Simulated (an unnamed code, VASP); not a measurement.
# Two plane-wave programs on GaAs

The input INCAR:

```
SYSTEM = GaAs
  PREC = Accurate
  ENCUT = 450
  EDIFF = 1E-7
  ISMEAR = 0
  SIGMA = 0.02
  LREAL = .False.
  LASPH = .True.
  NELM = 120
  ALGO = Normal
  ISIF = 2
  LWAVE = .False.
  LCHARG = .False.
  GGA = PS
  IBRION = 2
  NSW = 60
  EDIFFG = -0.002
  GGA_COMPAT = .False.
  NELMIN = 4
```

Contents of KPOINTS:

```
Automatic mesh
0
Gamma
  10 10 10
  0 0 0
```

Contents of POSCAR:

```
GaAs
1.0
    0.0000000000      2.7191670983      2.8957290410
    2.7191670983      0.0000000000      2.8957290410
    2.7191670983      2.7191670983      0.0000000000
Ga As
1 1
Direct
    0.0000000000      0.0000000000      0.0000000000
    0.2500000000      0.2500000000      0.2500000000
```

Input for the unnamed code:

```yaml
crystal:
  lattice:
    - [0.0, 2.7191670983, 2.895729041]
    - [2.7191670983, 0.0, 2.895729041]
    - [2.7191670983, 2.7191670983, 0.0]
  atoms:
    - { symbol: Ga, position: [0.0, 0.0, 0.0] }
    - { symbol: As, position: [0.25, 0.25, 0.25] }
basis:
  ecutwfc: 420
kpoints:
  mp_grid: { grid: [10, 10, 10] }
hamiltonian:
  xc: pbesol
  pseudopotentials: { kind: paw }
scf:
  occupations: { method: gaussian, width: 0.02 }
output:
  forces: true
  stress: true
  eigenvalues: true
relax:
  adjacent_minimum: "off"
  f_tol: 0.002
  max_steps: 40
```

Change from the starting cell: strained cell.

Alike in both runs: task relaxation of the atoms; functional PBEsol; k mesh 10 × 10 × 10; occupations gaussian, width 0.02 eV; no spin polarisation.

```csv
,VASP,unnamed code
version,VASP 6.6.1,unnamed code
potentials or method,"VASP PAW PBE potentials, release 64 (Ga_d, As)","scalar-relativistic, plane waves, PAW"
plane-wave cutoff (eV),450,420
valence electrons in the cell,18,28
```

|  | VASP | unnamed code | unnamed code less VASP |
| --- | --- | --- | --- |
| gap on the k mesh at the Fermi level, each at its own relaxed structure (eV) | 0.69 | 0.68 | -0.017 |

VASP's potentials were made for PBE, not for PBEsol. VASP's potentials hold 18 valence electrons a cell and the unnamed code's 28, so a difference there can come from the potentials and not from the codes. The unnamed code's warnings: stress scf threshold loose.

Noted on VASP's run: the relaxation stopped at its first step, so nothing moved.

Time and hardware:

|  | unnamed code | VASP |
| --- | --- | --- |
| wall time | 3.1 s | not given |
| run on | 4 threads | 1 core |
| processor | AMD EPYC 7R43 (Zen 3) | Intel Xeon 8259CL |
| launch command | `dft run input.yaml --threads 4 --pin off --max-ram 8192MiB --backend cpu --events-out ev --progress --plain --runs-dir out` | `mpirun -np 1 vasp_std > vasp.out` |

Each run was timed once on a shared host, so it is rough. The unnamed code's time covers its whole relaxation. The unnamed code was a development build.
